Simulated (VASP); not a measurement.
Write the native input for VASP 6.6.1 that does the following.

```yaml
Task: single point
Functional: PBE
Potentials_or_basis: VASP PAW PBE potentials, release 64 (Sn_d, S, Se)
Cutoff: 400 eV
k_mesh: 6 × 6 × 1
Occupations: fermi-dirac, width 0.02 eV
Spin: non-collinear spin, zero start, spin-orbit coupling
Starting_moments: "[[0.0, 0.0, 0.0], [0.0, 0.0, 0.0], [0.0, 0.0, 0.0]] μB"
Dipole_correction: yes
Further_INCAR_settings: ALGO = Normal; EDIFF = 1e-06; NBANDS = 39; NELMDL = -8
```

The structure of SnSeS lies in POSCAR:

```
SnSeS
1.0
    3.6726056542      0.0000000000      0.0000000000
   -1.8363028271      3.1805697946      0.0000000000
    0.0000000000      0.0000000000     30.3293154784
Sn S Se
1 1 1
Direct
    0.3333333333      0.6666666667      0.2984291851
    0.6666666667      0.3333333333      0.3503638057
    0.6666666667      0.3333333333      0.2414348161
```

The input as run:

INCAR

```
PREC = Accurate
ENCUT = 400
EDIFF = 1E-6
ISMEAR = -1
SIGMA = 0.02
LREAL = F
LASPH = T
NELM = 200
ALGO = Normal
ISIF = 2
LWAVE = F
LCHARG = F
MAGMOM = 0 0 0 0 0 0 0 0 0
LORBIT = 11
LSORBIT = T
GGA_COMPAT = F
LORBMOM = T
LDIPOL = T
IDIPOL = 3
DIPOL = 0.5 0.5 0.297
GGA = PE
NBANDS = 39
NELMDL = -8
```

KPOINTS

```
Automatic mesh
0
Gamma
  6 6 1
```

Potentials or basis: VASP PAW PBE potentials, release 64 (Sn_d, S, Se).

Run with:

```sh
$ cat potpaw_PBE.64/Sn_d/POTCAR potpaw_PBE.64/S/POTCAR potpaw_PBE.64/Se/POTCAR > POTCAR
$ mpirun -np 1 vasp_ncl > vasp.out
```

It gave:

| Quantity | Value |
| --- | --- |
| Largest force | 0.345 eV/Å |
| Net moment | 0.00 μB per cell |
| Valence electrons inside the program's atomic spheres | Sn 12.13; S 3.67; Se 3.82 |

It took 5.1 min on 1 thread of Intel(R) Xeon(R) Processor (Emerald Rapids) (shared host), peak memory 0.87 GiB.
